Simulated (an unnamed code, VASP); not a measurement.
Two plane-wave programs on Ga2S

```
CELL_PARAMETERS angstrom
2.19434 -3.01310 0.00000
2.19434 3.01310 0.00000
0.00000 0.00000 4.76209
ATOMIC_POSITIONS crystal
Ga 0.00000 0.50000 0.35222
Ga 0.50000 0.00000 0.64778
S 0.00000 0.00000 0.00000
```

Change from the starting cell: species swapped into the Ta2H type (C222, No. 21).

Alike in both runs: functional PBE; k mesh 10 × 10 × 8; occupations gaussian, width 0.1 eV; no spin polarisation.

The unnamed code relaxed the structure, and its values are those at the end. VASP's run is a single point on that final structure, the one shown.

|  | VASP | unnamed code |
| --- | --- | --- |
| version | VASP 6.6.1 | unnamed code |
| potentials or method | VASP PAW PBE potentials, release 64 (Ga_d, S) | scalar-relativistic, plane waves, PAW |
| plane-wave cutoff (eV) | 520 | 420 |
| valence electrons in the cell | 32 | 32 |

|  | VASP | unnamed code | unnamed code less VASP |
| --- | --- | --- | --- |
| gap on the k mesh at the Fermi level (eV) | none | none | - |
| pressure (GPa) | 0.1 | 0.0 | -0.08 |
| rms of the force components (eV/Å) | 0.003 | 0.001 | -0.0027 |

A gap of «none» marks a metal or a gap that the smearing closes.

Time and hardware:

|  | unnamed code | VASP |
| --- | --- | --- |
| wall time | 119 s | not given |
| run on | 1 thread | 1 core |
| processor | Intel Xeon 6975P-C (Granite Rapids) | Intel Xeon Platinum 8259CL (Skylake/Cascade Lake) |
| launch command | `dft run input.yaml --threads 1 --pin off --max-ram 2560MiB --backend cpu --events-out ev --progress --plain --runs-dir out` | `mpirun -np 1 vasp_std > vasp.out` |

Each run was timed once on a shared host, so it is rough. The unnamed code's time covers its whole relaxation, of 7 steps. The unnamed code was a development build.
